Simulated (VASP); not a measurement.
Input of a VASP 6.6.1 run:

INCAR

```
SYSTEM = SnGe2
  ALGO = Normal
  EDIFF = 1E-6
  ENCUT = 520
  GGA = PE
  ISIF = 2
  ISMEAR = 0
  LASPH = .True.
  LCHARG = .False.
  LREAL = .False.
  LWAVE = .False.
  NBANDS = 96
  NELM = 60
  PREC = Accurate
  SIGMA = 0.2
```

File KPOINTS:

```
k-points
0
Gamma
  6 4 2
  0 0 0
```

Contents of POSCAR:

```
SnGe2
1.0
    4.2927116019      0.0000000000      0.0000000000
    0.0000000000      7.4351945967      0.0000000000
    0.0000000000      0.0000000000     10.5483878000
Sn Ge
4 8
Direct
    0.5000000000      0.1666666667      0.2080510000
    1.0000000000      0.6666666667      0.2080510000
    1.0000000000      0.3333333333      0.7919490000
    0.5000000000      0.8333333333      0.7919490000
    1.0000000000      0.3333333333      0.5364030000
    0.5000000000      0.8333333333      0.5364030000
    0.0000000000      0.0000000000      0.8820990000
    0.5000000000      0.5000000000      0.8820990000
    0.5000000000      0.1666666667      0.4635970000
    1.0000000000      0.6666666667      0.4635970000
    0.0000000000      0.0000000000      0.1179010000
    0.5000000000      0.5000000000      0.1179010000
```

Potentials or basis: VASP PAW PBE potentials, release 64 (Sn_d, Ge_d).

The run is started by

```sh
$ cat potpaw_PBE.64/Sn_d/POTCAR potpaw_PBE.64/Ge_d/POTCAR > POTCAR
$ mpirun -np 1 vasp_std > vasp.out
```

Task: Predict the band gap on the k mesh.

Result: Zero (bands 84 and 85 overlap by 0.34 eV).

Task: What does it give for the pressure?

Result: 0.0 GPa.

Stress tensor (GPa, compression positive):
```
 0.16  0.00  0.00
 0.00  0.01  0.00
 0.00  0.00 -0.08
```

Caveat: semilocal functionals underestimate gaps, and a narrow one can read as zero; spin-orbit coupling is left out, which moves the levels of the heavy elements.

The PBE single point behind this (12 atoms in its input) needed 13 min of wall time on one MPI rank of Intel Xeon Platinum 8559C (Emerald Rapids). The host was shared, so the time is rough.
